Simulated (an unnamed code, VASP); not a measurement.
## One calculation of Lu3AlN4, two programs

```
CELL_PARAMETERS angstrom
-2.34477 2.34477 4.56179
2.34477 -2.34477 4.56179
2.34477 2.34477 -4.56179
ATOMIC_POSITIONS crystal
Lu 0.75000 0.25000 0.50000
Lu 0.25000 0.75000 0.50000
Lu 0.50000 0.50000 0.00000
Al 0.00000 0.00000 0.00000
N 0.76783 0.76783 0.00000
N 0.23217 0.23217 0.00000
N 0.00000 0.50000 0.50000
N 0.50000 0.00000 0.50000
```

Alike in both runs: functional PBE; k mesh 3 × 3 × 3; occupations gaussian, width 0.15 eV; no spin polarisation.

The unnamed code relaxed the structure, and its values are those at the end. VASP's run is a single point on that final structure, the one shown.

|  | VASP | unnamed code |
| --- | --- | --- |
| version | VASP 6.6.1 | unnamed code |
| potentials or method | VASP PAW PBE potentials, release 64 (Lu, Al, N) | scalar-relativistic, plane waves, PAW |
| plane-wave cutoff (eV) | 600 | 420 |
| valence electrons in the cell | 98 | 98 |

The unnamed code gave:

```
gap on the k mesh at the Fermi level (eV) : 0.32
least direct gap on the mesh (eV)         : 0.32
pressure (GPa)                            : -0.1
rms of the force components (eV/Å)        : 0.007
```

Task: Which values does VASP return?

Result: gap on the k mesh at the Fermi level (eV): 0.32; least direct gap on the mesh (eV): 0.32; pressure (GPa): 0.8; rms of the force components (eV/Å): 0.001.

The k mesh is coarse, so the values compare programs but aren't converged. Spin-orbit coupling is off throughout.

How long it took:

|  | unnamed code | VASP |
| --- | --- | --- |
| wall time | 18 s | not given |
| run on | 1 thread | 1 core |
| processor | AMD EPYC 7R43 (Zen 3) | Intel Xeon 8481C |
| launch command | `dft run input.yaml --threads 1 --pin off --max-ram 2560MiB --backend cpu --events-out ev --progress --plain --runs-dir out` | `mpirun -np 1 vasp_std > vasp.out` |

Each time is that of a single run on a shared host, so it is rough. The unnamed code's time covers its whole relaxation, of 6 steps. The unnamed code was a development build.
